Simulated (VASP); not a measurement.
# Nb2InSe (P6/mmm) in VASP: single point with PBE

Aim: the single point of Nb2InSe with PBE.

All numbers are computed with VASP 6.6.1; they aren't measurements. Logs are shortened: lines on timing, memory, paths and dates and some standing lists are left out, and cuts for length are marked.

## Step 1: The cell of the first run

It takes space group P6/mmm (No. 191, hexagonal). The conventional cell has a = 3.784 Å, b = 3.784 Å, c = 6.618 Å, α = 90.00°, β = 90.00°, γ = 120.00°. Within 2.9 Å of Nb (site symmetry -6m2) lie 3 Nb at 2.18 Å and 3 In at 2.18 Å. In (site symmetry 6/mmm) has 6 Nb at 2.18 Å within 2.9 Å. Se (site symmetry 6/mmm) has 2 In at 3.31 Å and 6 Se at 3.78 Å and 12 Nb at 3.97 Å within 4.4 Å.

The cell was generated, and may not be a known phase.

## Step 2: Single point, PBE

The input, INCAR:

```
SYSTEM = Nb2InSe
PREC = Accurate
ENCUT = 500
EDIFF = 1E-6
ISMEAR = 0
SIGMA = 0.1
LREAL = .FALSE.
LASPH = .TRUE.
NELM = 120
ALGO = Normal
ISIF = 2
LWAVE = .FALSE.
LCHARG = .FALSE.
GGA = PE
NBANDS = 30
GGA_COMPAT = .FALSE.
```

The input, KPOINTS:

```
Automatic mesh
0
G
  6 6 4
  0 0 0
```

The input, POSCAR:

```
Nb2InSe
1.0
    3.7837694900      0.0000000000      0.0000000000
   -1.8918847500      3.2768405000      0.0000000000
    0.0000000000      0.0000000000      6.6179707000
Nb In Se
2 1 1
Direct
    0.3333333300      0.6666666700      0.0000000000
    0.6666666700      0.3333333300      0.0000000000
    0.0000000000      0.0000000000      0.0000000000
    0.0000000000      0.0000000000      0.5000000000
```

Potentials or basis: VASP PAW PBE potentials, release 64 (Nb_sv, In_d, Se).

Run with:

```console
$ cat potpaw_PBE.64/Nb_sv/POTCAR potpaw_PBE.64/In_d/POTCAR potpaw_PBE.64/Se/POTCAR > POTCAR
$ mpirun -np 1 vasp_std > vasp.out
```

OUTCAR:

```text
SYSTEM = Nb2InSe
   PREC = Accurate
   ENCUT = 500
   EDIFF = 1E-6
   ISMEAR = 0
   LREAL = .FALSE.
   LASPH = .TRUE.
   NELM = 120
   ISIF = 2
   GGA = PE

 ion  position               nearest neighbor table
   1  0.333  0.667  0.000-   2 2.18   2 2.18   3 2.18   3 2.18   3 2.18   2 2.18
   2  0.667  0.333  0.000-   1 2.18   1 2.18   3 2.18   3 2.18   3 2.18   1 2.18
   3  0.000  0.000  0.000-   1 2.18   2 2.18   2 2.18   1 2.18   2 2.18   1 2.18   4 3.31   4 3.31

   4  0.000  0.000  0.500-   3 3.31   3 3.31

  LATTYP: Found a hexagonal cell.
 ALAT       =     3.7837694900
 C/A-ratio  =     1.7490417208

  Lattice vectors:

 A1 = (   3.7837694900,   0.0000000000,   0.0000000000)
 A2 = (  -1.8918847500,   3.2768405000,   0.0000000000)
 A3 = (   0.0000000000,   0.0000000000,   6.6179707000)

Analysis of symmetry for initial positions (statically):
=====================================================================
 Subroutine PRICEL returns:
 Original cell was already a primitive cell.

 Routine SETGRP: Setting up the symmetry group for a
 hexagonal supercell.

 Subroutine GETGRP returns: Found 24 space group operations
 (whereof 24 operations were pure point group operations)
 out of a pool of 24 trial point group operations.

The static configuration has the point symmetry D_6h.

Analysis of symmetry for dynamics (positions and initial velocities):
=====================================================================
 Subroutine PRICEL returns:
 Original cell was already a primitive cell.

 Routine SETGRP: Setting up the symmetry group for a
 hexagonal supercell.

 Subroutine GETGRP returns: Found 24 space group operations
 (whereof 24 operations were pure point group operations)
 out of a pool of 24 trial point group operations.

The dynamic configuration has the point symmetry D_6h.

 Subroutine INISYM returns: Found 24 space group operations
 (whereof 24 operations are pure point group operations),
 and found     1 'primitive' translations

----------------------------------------------------------------------------------------

                                     Primitive cell

  volume of cell :      82.0550

  direct lattice vectors                    reciprocal lattice vectors
     3.783769490  0.000000000  0.000000000     0.264286713  0.152586005  0.000000000
    -1.891884750  3.276840500  0.000000000     0.000000000  0.305172009  0.000000000
[... 85 lines left out ...]
   EDIFF  = 0.1E-05   stopping-criterion for ELM
   LREAL  =      F    real-space projection
   EDIFFG = 0.1E-04   stopping-criterion for IOM
   NSW    =      0    number of steps for IOM
   IBRION =     -1    ionic relax: 0-MD 1-quasi-New 2-CG
   NFREE  =      0    steps in history (QN), initial steepest desc. (CG)
   ISIF   =      2    stress and relaxation
   ISYM   =      2    0-nonsym 1-usesym 2-fastsym
   POTIM  = 0.5000    time-step for ionic-motion
   TEBEG  =    0.0;   TEEND  =   0.0 temperature during run
   PSTRESS=    0.0 pullay stress
   NELECT =      45.0000    total number of electrons
   NUPDOWN=      -1.0000    fix difference up-down
   EMIN   =  10.00;   EMAX   =-10.00  energy-range for DOS
   EFERMI =   0.00;   METHOD = LEGACY
   ISMEAR =     0;   SIGMA  =   0.10  broadening in eV -4-tet -1-fermi 0-gaus
   EFERMI_NEDOS =   21; number of points for ismear=-14 and -15
   IALGO  =     38    algorithm
   IMIX   =      4    mixing-type and parameters
     AMIX     =   0.40;   BMIX     =  1.00
     AMIX_MAG =   1.60;   BMIX_MAG =  1.00
  volume/ion in A,a.u.               =      20.51       138.43
  Fermi-wavevector in a.u.,A,eV,Ry     =   1.340018  2.532267 24.431289  1.795649
  Thomas-Fermi vector in A             =   2.468364
   LORBIT       =      0    0 simple, 1 ext, 2 COOP (PROOUT), +10 PAW based schemes
   GGA     = PE    functional components
   LHFCALC =     F    Hartree Fock is set to
   AEXX    =    0.0000 exact exchange contribution
   IVDW    =     0    specifies the selected vdW correction
   LEPSILON=     F    determine dielectric tensor
   LRPA    =     F    only Hartree local field effects (RPA)
 non-spin polarized calculation
 Gauss-broadening in eV      SIGMA  =   0.10
  energy-cutoff  :      500.00
  volume of cell :       82.05
 maximum number of plane-waves:      2106
 NGX is ok and might be reduce to    28

 number of electron      45.0000002 magnetization

 Free energy of the ion-electron system (eV)
  ---------------------------------------------------
  ext. energy  EPLUGINS =         0.00000000
  ---------------------------------------------------
  free energy    TOTEN  =        -2.35305203 eV

  energy without entropy =       -2.32696365  energy(sigma->0) =       -2.34000784

 E-fermi :   7.9966     XC(G=0): -10.6472

 val. band max:        7.9843441563   @ k =   0.3333   0.0000   0.0000
 cond. band min:       8.0008559563   @ k =   0.5000   0.0000   0.5000
 fundamental gap:      0.0165118000
 Fermi energy:         7.9966447001

 k-point     1 :       0.0000    0.0000    0.0000
  band No.  band energies     occupation
      1     -48.1887      2.00000
      2     -45.8197      2.00000
      3     -26.5519      2.00000
      4     -26.5519      2.00000
      5     -23.4827      2.00000
      6     -22.0796      2.00000
[... 682 lines left out ...]
     29      12.8922      0.00000
     30      13.7918      0.00000

------------------------ aborting loop because EDIFF is reached ----------------------------------------

  FORCE on cell =-STRESS in cart. coord.  units (eV):
  Direction    XX          YY          ZZ          XY          YZ          ZX
  --------------------------------------------------------------------------------------
  -------------------------------------------------------------------------------------
  Total       88.1223983     88.1223983     -4.4483361     -0.0000001      0.0000000     -0.0000000
  in kB     1720.6481706   1720.6481702    -86.8567076     -0.0000026      0.0000000     -0.0000000
  external PRESSURE =    1118.1465444 kB  Pullay stress =       0.0000000 kB

 VOLUME and BASIS-vectors are now :
 -----------------------------------------------------------------------------
  energy-cutoff  :      500.00
  volume of cell :       82.05
      direct lattice vectors                 reciprocal lattice vectors
     3.783769490  0.000000000  0.000000000     0.264286713  0.152586005  0.000000000
    -1.891884750  3.276840500  0.000000000     0.000000000  0.305172009  0.000000000
     0.000000000  0.000000000  6.617970700     0.000000000  0.000000000  0.151103721

 POSITION                                       TOTAL-FORCE (eV/Angst)
 -----------------------------------------------------------------------------------
     -0.00000      2.18456      0.00000        -0.000000      0.000000      0.000000
      1.89188      1.09228      0.00000         0.000000     -0.000000      0.000000
      0.00000      0.00000      0.00000        -0.000000      0.000000      0.000000
      0.00000      0.00000      3.30899        -0.000000      0.000000      0.000000
 -----------------------------------------------------------------------------------
    total drift:                                0.000000      0.000000     -0.000000

  FREE ENERGIE OF THE ION-ELECTRON SYSTEM (eV)
  ---------------------------------------------------
  free  energy   TOTEN  =        -2.3530520309 eV

  energy  without entropy=       -2.3269636518  energy(sigma->0) =       -2.34000784
```

OSZICAR:

```text
N       E                     dE             d eps       ncg     rms          rms(c)
DAV:   1     0.644032225692E+03    0.64403E+03   -0.22411E+04  1276   0.171E+03
DAV:   2     0.747256924610E+02   -0.56931E+03   -0.55001E+03  1322   0.609E+02
DAV:   3     0.385396734200E-01   -0.74687E+02   -0.70277E+02  1990   0.198E+02
[... 24 lines left out ...]
DAV:  28    -0.235398904589E+01    0.13428E-02   -0.10324E-03  1608   0.211E-01    0.459E-01
DAV:  29    -0.235331786605E+01    0.67118E-03   -0.73561E-04  1702   0.166E-01    0.224E-01
DAV:  30    -0.235308130677E+01    0.23656E-03   -0.38306E-04  1804   0.114E-01    0.571E-02
DAV:  31    -0.235305232816E+01    0.28979E-04   -0.12364E-04  1804   0.543E-02    0.230E-02
DAV:  32    -0.235305203085E+01    0.29730E-06   -0.87931E-06  1498   0.197E-02
   1 F= -.23530520E+01 E0= -.23400078E+01  d E =-.260884E-01
```

It took 2 min on 1 thread of Intel Xeon 8481C, shared host; peak memory 0.21 GiB.

Results:

- Free energy: -2.3531 eV
- Pressure: 111.8 GPa
- Band gap on the k mesh: zero (an odd number of electrons rules out a gap without spin polarisation)

Caveat: the stress differs along the axes, from -9 to 172 GPa; spin-orbit coupling is left out, which moves the levels of the heavy elements.
